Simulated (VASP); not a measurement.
# ScHCl2 (P6/mmm) in VASP: single point with PBE

Aim: the single point of ScHCl2 with PBE.

Everything below comes from runs of VASP 6.6.1. Logs are shortened: lines on timing, memory, paths and dates and some standing lists are left out, and cuts for length are marked.

### 1 The cell of the first run

The structure is hexagonal, space group P6/mmm (No. 191). Conventional cell: a = 4.975 Å, b = 4.975 Å, c = 3.470 Å, α = 90.00°, β = 90.00°, γ = 120.00°. Sc (site symmetry 6/mmm) has 2 H at 1.74 Å within 2.3 Å. H (site symmetry 6/mmm) has 2 Sc at 1.74 Å within 2.3 Å. Within 3.8 Å of Cl (site symmetry -6m2) lie 3 H at 2.87 Å and 5 Cl at 2.87 to 3.47 Å and 6 Sc at 3.36 Å.

### 2 Single point, PBE

POSCAR

```
ScHCl2
1.0
    4.9747056248      0.0000000034      0.0000000000
   -2.4873528153      4.3082214458      0.0000000000
    0.0000000000      0.0000000000      3.4700634077
Sc H Cl
1 1 2
Direct
    0.0000000000      0.0000000000      0.5000000000
    0.0000000000      0.0000000000      0.0000000000
    0.3333333333      0.6666666667      0.0000000000
    0.6666666667      0.3333333333      0.0000000000
```

INCAR.step1

```
PREC     = Accurate       # precision mode
ENCUT    = 400            # plane-wave cutoff, eV
EDIFF    = 1E-6           # SCF threshold, eV
ISMEAR   = 0              # smearing method
SIGMA    = 0.02           # smearing width, eV
LREAL    = F              # projectors in reciprocal space
LASPH    = T              # aspherical terms in the spheres
NELM     = 120            # most SCF steps
ALGO     = Normal         # electronic algorithm
ISIF     = 2              # what is computed and relaxed
LWAVE    = F              # write WAVECAR
LCHARG   = T              # write CHGCAR
LMAXMIX  = 4              # l up to which the mixer works
GGA      = PE             # functional
NBANDS   = 21             # bands
GGA_COMPAT= F            
NEDOS    = 2001           # points of the DOS
LORBIT   = 11             # projections on sites
```

KPOINTS.step1

```
Automatic mesh
0
Gamma
  6 6 8
```

INCAR.step2

```
PREC     = Accurate       # precision mode
ENCUT    = 400            # plane-wave cutoff, eV
EDIFF    = 1E-6           # SCF threshold, eV
ISMEAR   = -5             # smearing method
SIGMA    = 0.02           # smearing width, eV
LREAL    = F              # projectors in reciprocal space
LASPH    = T              # aspherical terms in the spheres
NELM     = 120            # most SCF steps
ALGO     = Normal         # electronic algorithm
ISIF     = 2              # what is computed and relaxed
LWAVE    = F              # write WAVECAR
LCHARG   = F              # write CHGCAR
LMAXMIX  = 4              # l up to which the mixer works
GGA      = PE             # functional
LORBIT   = 10             # projections on sites
NBANDS   = 21             # bands
NEDOS    = 2001           # points of the DOS
ICHARG   = 11             # starting density
GGA_COMPAT= F
```

KPOINTS.step2

```
Automatic mesh
0
Gamma
  9 9 12
```

Potentials or basis: VASP PAW PBE potentials, release 64 (Sc_sv, H, Cl).

The run is started by

```console
$ cat potpaw_PBE.64/Sc_sv/POTCAR potpaw_PBE.64/H/POTCAR potpaw_PBE.64/Cl/POTCAR > POTCAR
$ cp INCAR.step1 INCAR
$ cp KPOINTS.step1 KPOINTS
$ mpirun -np 1 vasp_std > vasp.out
$ cp INCAR.step2 INCAR
$ cp KPOINTS.step2 KPOINTS
$ mpirun -np 1 vasp_std > vasp.out
```

OUTCAR:

```text
PREC = Accurate
   ENCUT = 400
   EDIFF = 1E-6
   ISMEAR = -5
   LREAL = F
   LASPH = T
   NELM = 120
   ISIF = 2
   GGA = PE
   LORBIT = 10
   ICHARG = 11

 ion  position               nearest neighbor table
   1  0.000  0.000  0.500-   2 1.74   2 1.74
   2  0.000  0.000  0.000-   1 1.74   1 1.74
   3  0.333  0.667  0.000-
   4  0.667  0.333  0.000-

  LATTYP: Found a hexagonal cell.
 ALAT       =     4.9747056248
 C/A-ratio  =     0.6975414566

  Lattice vectors:

 A1 = (   4.9747056248,   0.0000000034,   0.0000000000)
 A2 = (  -2.4873528153,   4.3082214458,   0.0000000000)
 A3 = (   0.0000000000,   0.0000000000,   3.4700634077)

Analysis of symmetry for initial positions (statically):
=====================================================================
 Subroutine PRICEL returns:
 Original cell was already a primitive cell.

 Routine SETGRP: Setting up the symmetry group for a
 hexagonal supercell.

 Subroutine GETGRP returns: Found 24 space group operations
 (whereof 24 operations were pure point group operations)
 out of a pool of 24 trial point group operations.

The static configuration has the point symmetry D_6h.

Analysis of symmetry for dynamics (positions and initial velocities):
=====================================================================
 Subroutine PRICEL returns:
 Original cell was already a primitive cell.

 Routine SETGRP: Setting up the symmetry group for a
 hexagonal supercell.

 Subroutine GETGRP returns: Found 24 space group operations
 (whereof 24 operations were pure point group operations)
 out of a pool of 24 trial point group operations.

The dynamic configuration has the point symmetry D_6h.

 Subroutine INISYM returns: Found 24 space group operations
 (whereof 24 operations are pure point group operations),
 and found     1 'primitive' translations

----------------------------------------------------------------------------------------

                                     Primitive cell

  volume of cell :      74.3709

  direct lattice vectors                    reciprocal lattice vectors
     4.974705625  0.000000003  0.000000000     0.201016919  0.116057173  0.000000000
    -2.487352815  4.308221446  0.000000000    -0.000000000  0.232114345  0.000000000
     0.000000000  0.000000000  3.470063408     0.000000000  0.000000000  0.288179172

  length of vectors
     4.974705625  4.974705625  3.470063408     0.232114345  0.232114345  0.288179172

  position of ions in fractional coordinates (direct lattice)
     0.000000000  0.000000000  0.500000000
     0.000000000  0.000000000  0.000000000
     0.333333333  0.666666667  0.000000000
     0.666666667  0.333333333  0.000000000

  ion indices of the primitive-cell ions
   primitive index   ion index
                 1           1
                 2           2
                 3           3
                 4           4

----------------------------------------------------------------------------------------

 KPOINTS: Automatic mesh

Automatic generation of k-mesh.
 Grid dimensions read from file:
 generate k-points for:    9    9   12

 Generating k-lattice:

  Cartesian coordinates                     Fractional coordinates (reciprocal lattice)
     0.022335213  0.012895241  0.000000000     0.111111111  0.000000000  0.000000000
    -0.000000000  0.025790483  0.000000000     0.000000000  0.111111111  0.000000000
     0.000000000  0.000000000  0.024014931     0.000000000  0.000000000  0.083333333

  Length of vectors
     0.025790483  0.025790483  0.024014931

  Shift w.r.t. Gamma in fractional coordinates (k-lattice)
     0.000000000  0.000000000  0.000000000

 TETIRR: Found    984 inequivalent tetrahedra from     5832

 Subroutine IBZKPT returns following result:
 ===========================================

 Found     84 irreducible k-points:

 Following reciprocal coordinates:
            Coordinates               Weight
  0.000000  0.000000  0.000000      1.000000
  0.111111 -0.000000  0.000000      6.000000
  0.222222  0.000000  0.000000      6.000000
  0.333333 -0.000000  0.000000      6.000000
  0.444444  0.000000  0.000000      6.000000
  0.111111  0.111111  0.000000      6.000000
[... 16 lines left out ...]
  0.333333  0.222222  0.083333     24.000000
  0.333333  0.333333  0.083333      4.000000
 [... further k-points ...]
   k-points           NKPTS =     84   k-points in BZ     NKDIM =     84   number of bands    NBANDS=     21
   number of dos      NEDOS =   2001   number of ions     NIONS =      4
   total plane-waves  NPLWV =  24576
   dimension x,y,z NGX =    32 NGY =   32 NGZ =   24
   dimension x,y,z NGXF=    64 NGYF=   64 NGZF=   48
   ions per type =               1   1   2
   NGX,Y,Z   is equivalent  to a cutoff of  10.69, 10.69, 11.50 a.u.
   NGXF,Y,Z  is equivalent  to a cutoff of  21.39, 21.39, 23.00 a.u.
 SYSTEM =  unknown system
   PREC   = accura    normal or accurate (medium, high low for compatibility)
   ISTART =      0    job   : 0-new  1-cont  2-samecut
   ICHARG =     11    charge: 1-file 2-atom 10-const
   ISPIN  =      1    spin polarized calculation?
   LNONCOLLINEAR =      F non collinear calculations
   LSORBIT =      F    spin-orbit coupling
   LASPH  =      T    aspherical Exc in radial PAW
   ENCUT  =  400.0 eV  29.40 Ry    5.42 a.u.   8.11  8.11  5.66*2*pi/ulx,y,z
   NELM   =    120;   NELMIN=  2; NELMDL=  0     # of ELM steps
   EDIFF  = 0.1E-05   stopping-criterion for ELM
   LREAL  =      F    real-space projection
   EDIFFG = 0.1E-04   stopping-criterion for IOM
   NSW    =      0    number of steps for IOM
   IBRION =     -1    ionic relax: 0-MD 1-quasi-New 2-CG
   NFREE  =      0    steps in history (QN), initial steepest desc. (CG)
   ISIF   =      2    stress and relaxation
   ISYM   =      2    0-nonsym 1-usesym 2-fastsym
   POTIM  = 0.5000    time-step for ionic-motion
   TEBEG  =    0.0;   TEEND  =   0.0 temperature during run
   PSTRESS=    0.0 pullay stress
   NELECT =      26.0000    total number of electrons
   NUPDOWN=      -1.0000    fix difference up-down
   EMIN   =  10.00;   EMAX   =-10.00  energy-range for DOS
   EFERMI =   0.00;   METHOD = LEGACY
   ISMEAR =    -5;   SIGMA  =   0.02  broadening in eV -4-tet -1-fermi 0-gaus
   EFERMI_NEDOS =   21; number of points for ismear=-14 and -15
   IALGO  =     38    algorithm
   IMIX   =      4    mixing-type and parameters
     AMIX     =   0.40;   BMIX     =  1.00
     AMIX_MAG =   1.60;   BMIX_MAG =  1.00
  volume/ion in A,a.u.               =      18.59       125.47
  Fermi-wavevector in a.u.,A,eV,Ry     =   1.153272  2.179368 18.096236  1.330036
  Thomas-Fermi vector in A             =   2.289917
   LORBIT       =     10    0 simple, 1 ext, 2 COOP (PROOUT), +10 PAW based schemes
   GGA     = PE    functional components
   LHFCALC =     F    Hartree Fock is set to
   AEXX    =    0.0000 exact exchange contribution
   IVDW    =     0    specifies the selected vdW correction
   LEPSILON=     F    determine dielectric tensor
   LRPA    =     F    only Hartree local field effects (RPA)
 non-spin polarized calculation
 Fermi weights with tetrahedron method with Bloechl corrections
  energy-cutoff  :      400.00
  volume of cell :       74.37
 maximum number of plane-waves:      1374

 number of electron      26.0000004 magnetization

 Free energy of the ion-electron system (eV)
  ---------------------------------------------------
  ext. energy  EPLUGINS =         0.00000000
  ---------------------------------------------------
  free energy    TOTEN  =       -15.62774455 eV

  energy without entropy =      -15.62774455  energy(sigma->0) =      -15.62774455

 E-fermi :   2.8106     XC(G=0):  -9.1910

 val. band max:        2.7865617608   @ k =   0.3333   0.3333   0.5000
 cond. band min:       3.6170710958   @ k =   0.0000   0.0000   0.5000
 fundamental gap:      0.8305093350
 Fermi energy:         2.8106424717

 k-point     1 :       0.0000    0.0000    0.0000
  band No.  band energies     occupation
      1     -48.3092      2.00000
      2     -26.9680      2.00000
      3     -26.9680      2.00000
      4     -26.5619      2.00000
      5     -12.4729      2.00000
      6     -10.7026      2.00000
[... 13 lines left out ...]
     20      10.0247      0.00000
     21      10.4606      0.00000

 k-point     2 :       0.1111   -0.0000    0.0000
  band No.  band energies     occupation
      1     -48.3093      2.00000
      2     -26.9683      2.00000
      3     -26.9681      2.00000
      4     -26.5619      2.00000
      5     -12.4307      2.00000
      6     -10.7612      2.00000
[... 13 lines left out ...]
     20       9.9965      0.00000
     21      10.6291      0.00000

 k-point     3 :       0.2222    0.0000    0.0000
  band No.  band energies     occupation
      1     -48.3094      2.00000
      2     -26.9689      2.00000
      3     -26.9683      2.00000
      4     -26.5618      2.00000
      5     -12.3101      2.00000
      6     -10.9218      2.00000
[... 13 lines left out ...]
     20       9.9107      0.00000
     21      10.8541      0.00000
[... 457 lines left out ...]
 k-point    23 :       0.3333    0.2222    0.0833
  band No.  band energies     occupation
      1     -48.3086      2.00000
      2     -26.9691      2.00000
      3     -26.9684      2.00000
      4     -26.5741      2.00000
      5     -11.8253      2.00000
      6     -11.4448      2.00000
[... 13 lines left out ...]
     20       9.5780      0.00000
     21      11.6542      0.00000

 k-point    24 :       0.3333    0.3333    0.0833
  band No.  band energies     occupation
      1     -48.3086      2.00000
      2     -26.9688      2.00000
      3     -26.9688      2.00000
      4     -26.5741      2.00000
      5     -11.6377      2.00000
      6     -11.6376      2.00000
[... 13 lines left out ...]
     20       9.1334      0.00000
     21      11.5586      0.00000

 [... further k-points ...]

------------------------ aborting loop because EDIFF is reached ----------------------------------------

  FORCE on cell =-STRESS in cart. coord.  units (eV):
  Direction    XX          YY          ZZ          XY          YZ          ZX
  --------------------------------------------------------------------------------------
  -------------------------------------------------------------------------------------
  Total       -0.0703145     -0.0703145      0.0331536     -0.0000000      0.0000000     -0.0000000
  in kB       -1.5147906     -1.5147906      0.7142302     -0.0000000      0.0000000     -0.0000000
  external PRESSURE =      -0.7717836 kB  Pullay stress =       0.0000000 kB

 VOLUME and BASIS-vectors are now :
 -----------------------------------------------------------------------------
  energy-cutoff  :      400.00
  volume of cell :       74.37
      direct lattice vectors                 reciprocal lattice vectors
     4.974705625  0.000000003  0.000000000     0.201016919  0.116057173  0.000000000
    -2.487352815  4.308221446  0.000000000    -0.000000000  0.232114345  0.000000000
     0.000000000  0.000000000  3.470063408     0.000000000  0.000000000  0.288179172

 POSITION                                       TOTAL-FORCE (eV/Angst)
 -----------------------------------------------------------------------------------
      0.00000      0.00000      1.73503        -0.000000      0.000000      0.000000
      0.00000      0.00000      0.00000        -0.000000      0.000000      0.000000
     -0.00000      2.87215      0.00000         0.000000     -0.000000      0.000000
      2.48735      1.43607      0.00000        -0.000000      0.000000     -0.000000
 -----------------------------------------------------------------------------------
    total drift:                               -0.000000      0.000000     -0.000000

  FREE ENERGIE OF THE ION-ELECTRON SYSTEM (eV)
  ---------------------------------------------------
  free  energy   TOTEN  =       -15.6277445489 eV

  energy  without entropy=      -15.6277445489  energy(sigma->0) =      -15.62774455

 total charge

# of ion       s       p       d       tot
------------------------------------------
    1        2.136   6.109   0.858   9.103
    2        0.642   0.008   0.000   0.650
    3        1.615   3.464   0.000   5.080
    4        1.615   3.464   0.000   5.080
--------------------------------------------------
tot          6.009  13.046   0.858  19.912
```

It took 52 s on 1 thread of Intel Xeon 8481C, shared host; peak memory 0.21 GiB.

What came out:

- Valence electrons inside the program's atomic spheres: Sc 9.10; H 0.65; Cl 5.08
